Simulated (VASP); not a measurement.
Pd:

```xyz
4
Lattice="2.7862 0.0000 0.0000 -1.3931 2.4129 0.0000 0.0000 0.0000 9.0997" Properties=species:S:1:pos:R:3 pbc="T T T"
Pd    0.0000    0.0000    0.0000
Pd    0.0000    0.0000    4.5499
Pd    0.0000    1.6086    2.2749
Pd    1.3931    0.8043    6.8248
```

This isn't the form of Pd at room conditions, which is fcc.

| Item | Value |
| --- | --- |
| Program | VASP 6.6.1 |
| Task | relaxation of cell and atoms |
| Functional | PBEsol |
| Potentials or basis | VASP PAW PBE potentials, release 64 (Pd) |
| Cutoff | 600 eV |
| k mesh | 12 × 12 × 2 |
| Occupations | gaussian, width 0.1 eV |
| Spin | no spin polarisation |

At the start: pressure -8.9 GPa; volume 15.29 Å³/atom.

Task: How do energy, volume and symmetry change on relaxing?

Result: Over 3 steps the energy falls by 21.8 meV/atom and the volume is 14.57 Å³/atom (-4.8 %); space group P6_3/mmc (No. 194, to 0.1 Å) before and after.

The path:
```csv
step,energy change (eV),largest force (eV/Å),pressure (GPa),volume (Å³)
1,0.0000,0.0000,-8.89,61.18
2,0.1450,0.0000,19.04,53.97
3,-0.0871,0.0000,-0.19,58.27
```

Final structure:
```yaml
crystal:
  lattice:
    - [2.73966, 0.00000, 0.00000]
    - [-1.36983, 2.37262, 0.00000]
    - [0.00000, 0.00000, 8.96366]
  atoms:
    - { symbol: Pd, position: [0.00000, 0.00000, 0.00000] }
    - { symbol: Pd, position: [0.00000, 0.00000, 0.50000] }
    - { symbol: Pd, position: [0.33333, 0.66667, 0.25000] }
    - { symbol: Pd, position: [0.66667, 0.33333, 0.75000] }
```

Caveat: the highest band is partly filled, so the run has too few bands; the PAW data sets were made with another functional, which shifts forces and pressure a little.

Run time: the PBEsol cell relaxation behind this (4 atoms in its input) took 94 s of wall time on one MPI rank of Intel Xeon 6975P-C (Granite Rapids). Command: `mpirun -np 1 vasp_std > vasp.out`. The host was shared with other jobs.
